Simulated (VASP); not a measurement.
A run of VASP 6.6.1:

The input INCAR:

```
SYSTEM = GaCuSe2
  PREC = Accurate
  ENCUT = 600
  EDIFF = 1E-6
  ISMEAR = 0
  SIGMA = 0.01
  LREAL = .False.
  LASPH = .True.
  NELM = 120
  ALGO = Normal
  ISIF = 2
  LWAVE = .False.
  LCHARG = .False.
  GGA = PS
  NBANDS = 46
  GGA_COMPAT = .False.
```

File KPOINTS:

```
Automatic mesh
0
Gamma
  6 6 6
  0 0 0
```

File POSCAR:

```
GaCuSe2
1.0
   -2.8646532052      2.8646532052      5.6211254900
    2.8646532052     -2.8646532052      5.6211254900
    2.8646532052      2.8646532052     -5.6211254900
Ga Cu Se
2 2 4
Direct
    0.5000000000      0.5000000000      0.0000000000
    0.2500000000      0.7500000000      0.5000000000
    0.0000000000      0.0000000000      0.0000000000
    0.7500000000      0.2500000000      0.5000000000
    0.3750000000      0.3756200000      0.5006200000
    0.6243800000      0.1250000000      0.9993800000
    0.8750000000      0.8743800000      0.4993800000
    0.1256200000      0.6250000000      0.0006200000
```

Potentials or basis: VASP PAW PBE potentials, release 64 (Ga_d, Cu, Se).

Launch:

```console
$ cat potpaw_PBE.64/Ga_d/POTCAR potpaw_PBE.64/Cu/POTCAR potpaw_PBE.64/Se/POTCAR > POTCAR
$ mpirun -np 1 vasp_std > vasp.out
```

Hardware: 1 thread of Intel Xeon 8481C, on a shared host.

How long does it take, and how much memory?

Run time: 11 min on 1 thread of Intel Xeon 8481C, on a shared host, peak memory 0.61 GiB. Counts: scf iterations 15, k points 30.
